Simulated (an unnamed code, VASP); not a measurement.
**One calculation of Al3GaN4, two programs**

The input INCAR:

```
ALGO = Normal
EDIFF = 1E-6
ENCUT = 520
GGA = PS
ISIF = 2
ISMEAR = 0
LASPH = True
LCHARG = True
LELF = True
LREAL = False
LVHAR = True
LWAVE = False
NBANDS = 31
NELM = 80
PREC = Accurate
SIGMA = 0.05
```

Contents of KPOINTS:

```
k-points
0
Gamma
  6 8 4
```

File POSCAR:

```
Al3GaN4
1.0
    5.0434079743      0.0000000000      0.0001149899
    0.0000000000      3.4430812877      0.0000000000
   -0.0032362578      0.0000000000      5.4179919454
Al Ga N
3 1 4
Direct
    0.5002300429      0.5000000000      0.1673295662
    0.0009207031      0.5000000000      0.8348055926
    0.0010880657      0.0000000000      0.3316926346
    0.4994217128      0.0000000000      0.6662009018
    0.1111724737      0.0000000000      0.6663292504
    0.1224543244      0.5000000000      0.1671578642
    0.6251234792      0.5000000000      0.8401923549
    0.6231881982      0.0000000000      0.3262928352
```

Input for the unnamed code:

```yaml
crystal:
  lattice:
    - [5.0434079743, 0.0, 0.0001149899]
    - [0.0, 3.4430812877, 0.0]
    - [-0.0032362578, 0.0, 5.4179919454]
  atoms:
    - { symbol: Al, position: [0.5002300429, 0.5, 0.1673295662] }
    - { symbol: Al, position: [0.0009207031, 0.5, 0.8348055926] }
    - { symbol: Al, position: [0.0010880657, 0.0, 0.3316926346] }
    - { symbol: Ga, position: [0.4994217128, 0.0, 0.6662009018] }
    - { symbol: "N", position: [0.1111724737, 0.0, 0.6663292504] }
    - { symbol: "N", position: [0.1224543244, 0.5, 0.1671578642] }
    - { symbol: "N", position: [0.6251234792, 0.5, 0.8401923549] }
    - { symbol: "N", position: [0.6231881982, 0.0, 0.3262928352] }
basis:
  ecutwfc: 420
kpoints:
  mp_grid: { grid: [6, 8, 4] }
hamiltonian:
  xc: pbesol
scf:
  occupations: { method: gaussian, width: 0.05 }
output:
  forces: true
  stress: true
  eigenvalues: true
```

Change from the starting cell: strain +0.1000 x Voigt [0, 1, 0, 0, 0, 0], atoms carried along.

Alike in both runs: task single point; functional PBEsol; k mesh 6 × 8 × 4; occupations gaussian, width 0.05 eV; no spin polarisation.

|  | VASP | unnamed code |
| --- | --- | --- |
| version | VASP 6.6.1 | unnamed code |
| potentials or method | VASP PAW PBE potentials, release 64 (Al, Ga_d, N) | scalar-relativistic, plane waves, PAW |
| plane-wave cutoff (eV) | 520 | 420 |
| valence electrons in the cell | 42 | 42 |

VASP gave:

| Property | Result |
| --- | --- |
| gap on the k mesh at the Fermi level (eV) | 2.56 |
| least direct gap on the mesh (eV) | 2.56 |
| pressure (GPa) | -14.5 |
| traceless stress, the component that is largest in VASP (GPa) | -16.50 |
| rms of the force components (eV/Å) | 0.358 |

Task: What did the unnamed code give for the same quantities?

Result: gap on the k mesh at the Fermi level (eV): 2.55; least direct gap on the mesh (eV): 2.55; pressure (GPa): -14.4; traceless stress, the component that is largest in VASP (GPa): -16.38; rms of the force components (eV/Å): 0.354.

VASP's potentials were made for PBE, not for PBEsol. Atom by atom the forces differ by 0.006 eV/Å (rms over components).

Run times:

- unnamed code: 8.2 s of wall time on 2 threads of an AMD EPYC 7R43 (Zen 3), started by `dft run input.yaml --threads 2 --pin off --max-ram 5120MiB --backend cpu --events-out ev --progress --plain --runs-dir out`.

Each time is that of a single run on a host shared with other jobs, which can slow it. A time includes anything else that the run computed. The unnamed code was a development build. These times show the scale of the cost.
